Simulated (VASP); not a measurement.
Set up this calculation in VASP 6.6.1, as the native input.

- Task: single point
- Functional: BLYP
- Potentials or basis: VASP PAW PBE potentials, release 64 (Mg, Cl, O, H)
- Cutoff: 520 eV
- k mesh: 3 × 3 × 1, shifted
- Occupations: fermi-dirac, width 0.1 eV
- Spin: no spin polarisation
- Dipole correction: no
- Further INCAR settings: ALGO = Normal; EDIFF = 1e-06; NBANDS = 26; NELMDL = -8

The structure of MgH4Cl2O2 lies in POSCAR:

```
MgH4Cl2O2
1.0
   -5.6274210000      0.0000000000      0.0000000000
    0.8365010000      6.5036490000      0.0000000000
    0.0000000000      0.0000000000    -12.7120950000
Mg Cl O H
1 2 2 4
Direct
    0.9761590000      0.1990200000      0.7686130000
    0.7537120000      0.8860420000      0.8527960000
    0.2512030000      0.2817160000      0.9500930000
    0.2411000000      0.7892190000      0.9718880000
    0.7559570000      0.3791020000      0.8353360000
    0.2314660000      0.6472790000      0.9705360000
    0.4232890000      0.8060550000      0.9371270000
    0.7289820000      0.5300010000      0.8377850000
    0.6034820000      0.3457490000      0.8745470000
```

One way to write it, as run:

INCAR

```
PREC = Accurate
ENCUT = 520
EDIFF = 1E-6
ISMEAR = -1
SIGMA = 0.1
LREAL = F
LASPH = T
NELM = 120
ALGO = Normal
ISIF = 2
LWAVE = F
LCHARG = F
GGA = B5
ALDAX = 1.0
AGGAX = 1.0
AGGAC = 1.0
ALDAC = 0.0
NBANDS = 26
GGA_COMPAT = F
NELMDL = -8
```

KPOINTS

```
Automatic mesh
0
Gamma
  3 3 1
  0.5 0.5 0
```

Potentials or basis: VASP PAW PBE potentials, release 64 (Mg, Cl, O, H).

Launch:

```sh
$ cat potpaw_PBE.64/Mg/POTCAR potpaw_PBE.64/Cl/POTCAR potpaw_PBE.64/O/POTCAR potpaw_PBE.64/H/POTCAR > POTCAR
$ mpirun -np 1 vasp_std > vasp.out
```

Results of the run:

```yaml
Largest_force: 4.964 eV/Å
Band_gap_on_the_k_mesh: 0.78 eV (least direct gap 0.84 eV)
```

Caveat: there is no dipole correction, which matters where the two faces differ; semilocal functionals underestimate gaps, and a narrow one can read as zero; the PAW data sets were made with another functional, which shifts forces and pressure a little.

Run time: 4.8 min on 1 thread of Intel Xeon 8481C (shared host), peak memory 0.48 GiB.
